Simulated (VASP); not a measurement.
# GaN (I4/mmm) in VASP: notebook, part 2 of 2

VASP 6.6.1. The steps go on from the part before.

## 5. Single point, LDA (strain -0.030 along x and y, +0.000 along z)

Input file INCAR:

```
ALGO = Normal ; EDIFF = 1E-6
ENCUT = 1330 ; GGA = CA
GGA_COMPAT = F ; ISIF = 2
ISMEAR = 0 ; LASPH = T
LCHARG = T ; LELF = T
LREAL = F ; LVHAR = T
LWAVE = F ; NBANDS = 16
NELM = 120 ; PREC = Accurate
SIGMA = 0.03
```

Input file KPOINTS:

```
k-points
0
Gamma
  14 14 14
```

Input file POSCAR:

```
GaN
1.0
    0.0000000000      2.0711779500      2.1352350000
    2.0711779500      0.0000000000      2.1352350000
    2.0711779500      2.0711779500      0.0000000000
Ga N
1 1
Direct
    0.0000000000      0.0000000000      0.0000000000
    0.5000000000      0.5000000000      0.5000000000
```

Potentials or basis: VASP PAW LDA potentials, release 64 (Ga_d, N_h).

Command:

```bash
> cat potpaw_LDA.64/Ga_d/POTCAR potpaw_LDA.64/N_h/POTCAR > POTCAR
> mpirun -np 1 vasp_std > vasp.out
```

OUTCAR:

```text
EDIFF = 1E-6
   ENCUT = 1330
   GGA = CA
   ISIF = 2
   ISMEAR = 0
   LASPH = T
   LREAL = F
   NELM = 120
   PREC = Accurate

 ion  position               nearest neighbor table
   1  0.000  0.000  0.000-   2 2.07   2 2.07   2 2.07   2 2.07   2 2.14   2 2.14
   2  0.500  0.500  0.500-   1 2.07   1 2.07   1 2.07   1 2.07   1 2.14   1 2.14

  LATTYP: Found a body centered tetragonal cell.
 ALAT       =     2.9290879470
 C/A-ratio  =     1.4579521262

  Lattice vectors:

 A1 = (  -2.0711779500,   0.0000000000,   2.1352350000)
 A2 = (   2.0711779500,   0.0000000000,   2.1352350000)
 A3 = (   0.0000000000,   2.0711779500,  -2.1352350000)

Analysis of symmetry for initial positions (statically):
=====================================================================
 Subroutine PRICEL returns:
 Original cell was already a primitive cell.

 Routine SETGRP: Setting up the symmetry group for a
 body centered tetragonal supercell.

 Subroutine GETGRP returns: Found 16 space group operations
 (whereof 16 operations were pure point group operations)
 out of a pool of 16 trial point group operations.

The static configuration has the point symmetry D_4h.
[... 160 lines left out ...]

 E-fermi :   8.6831     XC(G=0): -13.6688

 val. band max:        8.4926178831   @ k =  -0.2143   0.1429   0.0000
 cond. band min:       8.9562852913   @ k =   0.5000   0.0000   0.5000
 fundamental gap:      0.4636674082
 Fermi energy:         8.6830742391

 k-point     1 :       0.0000    0.0000    0.0000
  band No.  band energies     occupation
      1      -9.0646      2.00000
      2      -5.6571      2.00000
      3      -5.6355      2.00000
      4      -5.6355      2.00000
      5      -5.5573      2.00000
      6      -5.5158      2.00000
[... 433 lines left out ...]
      3      -5.6534      2.00000
      4      -5.5985      2.00000
      5      -5.4559      2.00000
      6      -5.4408      2.00000
[... 8 lines left out ...]
     15      28.1512      0.00000
     16      29.4460      0.00000

 [... further k-points ...]

------------------------ aborting loop because EDIFF is reached ----------------------------------------

  FORCE on cell =-STRESS in cart. coord.  units (eV):
  Direction    XX          YY          ZZ          XY          YZ          ZX
  --------------------------------------------------------------------------------------
  -------------------------------------------------------------------------------------
  Total        0.3578456      0.3578456     -0.3621586      0.0000000     -0.0000000      0.0000000
  in kB       31.2964982     31.2964982    -31.6737059      0.0000000     -0.0000000      0.0000000
  external PRESSURE =      10.3064302 kB  Pullay stress =       0.0000000 kB

 VOLUME and BASIS-vectors are now :
 -----------------------------------------------------------------------------
  energy-cutoff  :     1330.00
  volume of cell :       18.32
      direct lattice vectors                 reciprocal lattice vectors
     0.000000000  2.071177950  2.135235000    -0.241408518  0.241408518  0.234166263
     2.071177950  0.000000000  2.135235000     0.241408518 -0.241408518  0.234166263
     2.071177950  2.071177950  0.000000000     0.241408518  0.241408518 -0.234166263

 POSITION                                       TOTAL-FORCE (eV/Angst)
 -----------------------------------------------------------------------------------
      0.00000      0.00000      0.00000         0.000000     -0.000000      0.000000
      2.07118      2.07118      2.13524        -0.000000      0.000000     -0.000000
 -----------------------------------------------------------------------------------
    total drift:                                0.000000      0.000000      0.000000

  FREE ENERGIE OF THE ION-ELECTRON SYSTEM (eV)
  ---------------------------------------------------
  free  energy   TOTEN  =       -13.0787033056 eV

  energy  without entropy=      -13.0787033056  energy(sigma->0) =      -13.07870331
```

OSZICAR:

```text
N       E                     dE             d eps       ncg     rms          rms(c)
DAV:   1     0.124222636303E+03    0.12422E+03   -0.15399E+04  8936   0.374E+03
DAV:   2    -0.345379022793E+01   -0.12768E+03   -0.11709E+03  8872   0.509E+02
DAV:   3    -0.147435632589E+02   -0.11290E+02   -0.11087E+02  9032   0.100E+02
DAV:   4    -0.149172352301E+02   -0.17367E+00   -0.17355E+00  9488   0.125E+01
DAV:   5    -0.149189848847E+02   -0.17497E-02   -0.17496E-02  9816   0.119E+00    0.724E+00
DAV:   6    -0.131355911621E+02    0.17834E+01   -0.43393E+00 11344   0.414E+01    0.180E+00
DAV:   7    -0.131045029315E+02    0.31088E-01   -0.19195E-01  9384   0.489E+00    0.114E+00
DAV:   8    -0.130800054821E+02    0.24497E-01   -0.37706E-02  9840   0.221E+00    0.271E-01
DAV:   9    -0.130787538366E+02    0.12516E-02   -0.47043E-03  9776   0.159E+00    0.670E-02
DAV:  10    -0.130787033370E+02    0.50500E-04   -0.43478E-04 10192   0.266E-01    0.900E-03
DAV:  11    -0.130787036551E+02   -0.31813E-06   -0.19966E-05 10360   0.514E-02    0.469E-03
DAV:  12    -0.130787033056E+02    0.34947E-06   -0.98330E-07  7208   0.161E-02
   1 F= -.13078703E+02 E0= -.13078703E+02  d E =-.154681E-21
```

Run time: 1.9 min. Hardware: 1 thread of Intel Xeon 6975P-C (Granite Rapids), shared host; peak memory 0.4 GiB.

What came out:

```yaml
Free_energy: -13.0787 eV
Pressure: 1.0 GPa
Band_gap_on_the_k_mesh: 0.46 eV (least direct gap 3.05 eV)
```

Stress tensor (GPa, compression positive):
```
 3.13  0.00  0.00
 0.00  3.13  0.00
 0.00  0.00 -3.17
```

Levels at points of the mesh, in eV from the valence-band top:
```
           k point  band 7  band 8  band 9  band 10  band 11  band 12
(0.00, 0.00, 0.00)   -0.70   -0.70   -0.43     2.62    14.64    14.88
(0.50, 0.00, 0.00)   -8.54   -0.30   -0.13     4.72     8.76     9.34
(0.50, 0.50, 0.00)   -7.51   -3.11   -3.11     0.81     8.00    11.77
(0.50, 0.00, 0.50)   -7.44   -3.51   -3.08     0.46     7.64    12.15
```

Caveat: the cell differs from its parent crystal (strain -0.030 along x and y, +0.000 along z); the stress differs along the axes, from -3 to 3 GPa; semilocal functionals underestimate gaps, and a narrow one can read as zero.

## 6. Single point, LDA (strain +0.000 along x and y, -0.030 along z)

Input file INCAR:

```
SYSTEM = GaN
PREC = Accurate
ENCUT = 1330
EDIFF = 1E-6
ISMEAR = 0
SIGMA = 0.03
LREAL = .False.
LASPH = .True.
NELM = 120
ALGO = Normal
ISIF = 2
LWAVE = .False.
LCHARG = .False.
NBANDS = 16
GGA_COMPAT = .False.
```

Input file KPOINTS:

```
regular mesh
0
Gamma
  14 14 14
  0 0 0
```

Input file POSCAR:

```
GaN
1.0
    0.0000000000      2.1352350000      2.0711779500
    2.1352350000      0.0000000000      2.0711779500
    2.1352350000      2.1352350000      0.0000000000
Ga N
1 1
Direct
    0.0000000000      0.0000000000      0.0000000000
    0.5000000000      0.5000000000      0.5000000000
```

Potentials or basis: VASP PAW LDA potentials, release 64 (Ga_d, N_h).

Command:

```bash
> cat potpaw_LDA.64/Ga_d/POTCAR potpaw_LDA.64/N_h/POTCAR > POTCAR
> mpirun -np 1 vasp_std > vasp.out
```

OUTCAR:

```text
SYSTEM = GaN
   PREC = Accurate
   ENCUT = 1330
   EDIFF = 1E-6
   ISMEAR = 0
   LREAL = .False.
   LASPH = .True.
   NELM = 120
   ISIF = 2

 ion  position               nearest neighbor table
   1  0.000  0.000  0.000-   2 2.07   2 2.07   2 2.14   2 2.14   2 2.14   2 2.14
   2  0.500  0.500  0.500-   1 2.07   1 2.07   1 2.14   1 2.14   1 2.14   1 2.14

  LATTYP: Found a body centered tetragonal cell.
 ALAT       =     3.0196782959
 C/A-ratio  =     1.3717871555

  Lattice vectors:

[... 644 lines left out ...]

  FORCE on cell =-STRESS in cart. coord.  units (eV):
  Direction    XX          YY          ZZ          XY          YZ          ZX
  --------------------------------------------------------------------------------------
  -------------------------------------------------------------------------------------
  Total       -0.9380506     -0.9380506     -0.3086142      0.0000000     -0.0000000      0.0000000
  in kB      -79.5789293    -79.5789293    -26.1810892      0.0000000     -0.0000000      0.0000000
  external PRESSURE =     -61.7796492 kB  Pullay stress =       0.0000000 kB

 VOLUME and BASIS-vectors are now :
 -----------------------------------------------------------------------------
  energy-cutoff  :     1330.00
  volume of cell :       18.89
      direct lattice vectors                 reciprocal lattice vectors
     0.000000000  2.135235000  2.071177950    -0.234166263  0.234166263  0.241408518
     2.135235000  0.000000000  2.071177950     0.234166263 -0.234166263  0.241408518
     2.135235000  2.135235000  0.000000000     0.234166263  0.234166263 -0.241408518

 POSITION                                       TOTAL-FORCE (eV/Angst)
 -----------------------------------------------------------------------------------
      0.00000      0.00000      0.00000         0.000000     -0.000000      0.000000
      2.13524      2.13524      2.07118        -0.000000      0.000000     -0.000000
 -----------------------------------------------------------------------------------
    total drift:                                0.000000      0.000000      0.000000

  FREE ENERGIE OF THE ION-ELECTRON SYSTEM (eV)
  ---------------------------------------------------
  free  energy   TOTEN  =       -13.0697125176 eV

  energy  without entropy=      -13.0697125171  energy(sigma->0) =      -13.06971252
```

Wall time 1.7 min (1 thread of Intel Xeon Platinum 8488C (Sapphire Rapids), shared host); peak memory 0.4 GiB.

What came out:

```
Free energy            : -13.0697 eV
Pressure               : -6.2 GPa
Band gap on the k mesh : 0.20 eV (least direct gap 2.74 eV)
```

Caveat: the cell differs from its parent crystal (strain +0.000 along x and y, -0.030 along z); the stress differs along the axes, from -8 to -3 GPa; semilocal functionals underestimate gaps, and a narrow one can read as zero.

## 7. The runs side by side

```tsv
cell	gap on the mesh (eV)	pressure (GPa)
a = 2.952, b = 2.952, c = 2.929 Å, angles 60.3, 60.3, 59.5°, 2 atoms	0.63	4.7
a = 2.997, b = 2.997, c = 3.020 Å, angles 59.8, 59.8, 60.5°, 2 atoms	0.21	-9.7
a = 2.952, b = 2.952, c = 2.974 Å, angles 59.7, 59.7, 60.5°, 2 atoms	0.49	0.7
a = 2.975, b = 2.975, c = 2.929 Å, angles 60.5, 60.5, 59.0°, 2 atoms	0.46	1.0
a = 2.975, b = 2.975, c = 3.020 Å, angles 59.5, 59.5, 61.0°, 2 atoms	0.20	-6.2
```

Alike in all rows: task single point; level LDA; potentials or basis VASP PAW LDA potentials, release 64 (Ga_d, N_h); no spin polarisation; k mesh 14 × 14 × 14; cutoff (eV) 1330; smearing gaussian 0.03 eV.

Caveats: semilocal functionals underestimate gaps, and a narrow one can read as zero; the cell stands under pressure (at least some runs); the cell stands under tension (at least some runs); the stress differs along the axes, from -3 to 3 GPa (at least some runs); the stress differs along the axes, from -8 to -3 GPa (at least some runs).

Total energies depend on the potentials used, so only differences within one code and one set of settings carry meaning.
